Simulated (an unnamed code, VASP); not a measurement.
Two plane-wave programs on TiH3Br

```
Ti H Br
1.0
     3.32880    0.00000    0.00000
     0.00000    3.32880    0.00000
     0.00000    0.00000    5.56501
Ti H Br
1 3 1
Direct
  0.50000 0.50000 0.71691
  0.00000 0.50000 0.54420
  0.50000 0.00000 0.54420
  0.50000 0.50000 0.01739
  0.00000 0.00000 0.94990
```

Change from the starting cell: species swapped into the PrBPt3 type (P4mm, No. 99).

Alike in both runs: functional PBE; k mesh 6 × 6 × 4; occupations gaussian, width 0.1 eV; no spin polarisation.

The unnamed code relaxed the structure, and its values are those at the end. VASP's run is a single point on that final structure, the one shown.

|  | VASP | unnamed code |
| --- | --- | --- |
| version | VASP 6.6.1 | unnamed code |
| potentials or method | VASP PAW PBE potentials, release 64 (Ti_sv, H, Br) | scalar-relativistic, plane waves, PAW |
| plane-wave cutoff (eV) | 520 | 420 |
| valence electrons in the cell | 22 | 22 |

```tsv
	VASP	unnamed code	unnamed code less VASP
gap on the k mesh at the Fermi level (eV)	1.58	1.58	+0.006
least direct gap on the mesh (eV)	1.67	1.67	+0.004
pressure (GPa)	0.1	0.1	+0.03
rms of the force components (eV/Å)	0.014	0.010	-0.0036
```

Cost of the runs:

|  | unnamed code | VASP |
| --- | --- | --- |
| wall time | 5.1 s | not given |
| run on | 1 thread | 1 core |
| processor | Intel Xeon Platinum 8488C (Sapphire Rapids) | Intel Xeon Platinum 8488C (Sapphire Rapids) |
| launch command | `dft run input.yaml --threads 1 --pin off --max-ram 2560MiB --backend cpu --events-out ev --progress --plain --runs-dir out` | `mpirun -np 1 vasp_std > vasp.out` |

Each time is that of a single run on a shared host, so it is rough. The unnamed code's time covers its whole relaxation, of 2 steps. The unnamed code was a development build. These times show the scale of the cost.
